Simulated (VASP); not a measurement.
Here is a VASP 6.6.1 calculation.

INCAR

```
ALGO = Normal
EDIFF = 1E-6
ENCUT = 520
GGA = CA
ISIF = 2
ISMEAR = 0
LASPH = True
LCHARG = False
LREAL = False
LWAVE = False
NBANDS = 32
NELM = 60
PREC = Accurate
SIGMA = 0.1
```

Contents of KPOINTS:

```
k-points
0
Gamma
  12 12 12
```

The input POSCAR:

```
VN2
1.0
   -2.1507500000      2.1507500000      2.4913500000
    2.1507500000     -2.1507500000      2.4913500000
    2.1507500000      2.1507500000     -2.4913500000
V N
2 4
Direct
    0.2500000000      0.2500000000      0.0000000000
    0.7500000000      0.7500000000      0.0000000000
    0.1151000000      0.6151000000      0.7302000000
    0.6151000000      0.8849000000      0.5000000000
    0.8849000000      0.3849000000      0.2698000000
    0.3849000000      0.1151000000      0.5000000000
```

Potentials or basis: VASP PAW LDA potentials, release 64 (V_sv, N).

Command:

```sh
$ cat potpaw_LDA.64/V_sv/POTCAR potpaw_LDA.64/N/POTCAR > POTCAR
$ mpirun -np 1 vasp_std > vasp.out
```

Q: Predict the largest force.

A: 0.543 eV/Å.

Q: Estimate the pressure.

A: -18.6 GPa.

Forces in eV/Å, atoms in the order of the input:
```
V    0.000  0.000  0.000
V    0.000  0.000  0.000
N   -0.384 -0.384  0.000
N    0.384 -0.384  0.000
N    0.384  0.384  0.000
N   -0.384  0.384  0.000
```

Caveat: the cell stands under tension; the run has no spin polarisation.

Time and hardware: the LDA single point behind this (6 atoms in its input) took 2 min of wall time on one MPI rank of Intel Xeon 6975P-C (Granite Rapids). The host was shared, so the time is rough.
